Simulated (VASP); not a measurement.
Set up this calculation in VASP 6.6.1, as the native input.

```yaml
Task: single point
Functional: r2SCAN
Potentials_or_basis: VASP PAW PBE potentials, release 64 (Re, P)
Cutoff: 520 eV
k_mesh: 12 × 12 × 12
Occupations: gaussian, width 0.05 eV
Spin: no spin polarisation
Dipole_correction: no
Further_INCAR_settings: ALGO = Normal; EDIFF = 1e-06; NBANDS = 13
```

The system is ReP.

```
Re P
1.0
     0.03669    2.44585    2.44585
     2.48254    0.00000    2.48254
     2.44585    2.44585    0.03669
Re P
1 1
Direct
  0.50000 0.50000 0.50000
  0.00000 0.00000 0.00000
```

One way to write it, as run:

POSCAR

```
ReP
1.0
    0.0366877647      2.4458509780      2.4458509780
    2.4825387427      0.0000000000      2.4825387427
    2.4458509780      2.4458509780      0.0366877647
Re P
1 1
Direct
    0.5000000000      0.5000000000      0.5000000000
    0.0000000000      0.0000000000      0.0000000000
```

INCAR.step1

```
ALGO = Normal
EDIFF = 1E-4
ENCUT = 520
GGA = PE
ISMEAR = 0
LASPH = T
LCHARG = F
LREAL = F
LWAVE = T
NBANDS = 13
NELM = 80
PREC = Accurate
SIGMA = 0.05
```

INCAR.step2

```
ALGO = Normal
EDIFF = 1E-6
ENCUT = 520
ISIF = 2
ISMEAR = 0
ISTART = 1
LASPH = T
LCHARG = F
LMIXTAU = T
LREAL = F
LWAVE = F
METAGGA = R2SCAN
NBANDS = 13
NELM = 80
PREC = Accurate
SIGMA = 0.05
```

KPOINTS

```
k-points
0
Gamma
  12 12 12
```

Potentials or basis: VASP PAW PBE potentials, release 64 (Re, P).

Command:

```bash
$ cat potpaw_PBE.64/Re/POTCAR potpaw_PBE.64/P/POTCAR > POTCAR
$ cp INCAR.step1 INCAR
$ mpirun -np 1 vasp_std > vasp.out
$ cp INCAR.step2 INCAR
$ mpirun -np 1 vasp_std > vasp.out
```

Results of the run:

* Pressure: 1.0 GPa
* Band gap on the k mesh: zero (bands 6 and 7 overlap by 0.87 eV)

Caveat: the PAW data sets were made with another functional, which shifts forces and pressure a little; spin-orbit coupling is left out, which moves the levels of the heavy elements.

Wall time 6.6 min on 1 thread of AMD EPYC 7R13 Processor (Zen 3), with other jobs on the host, peak memory 0.23 GiB.
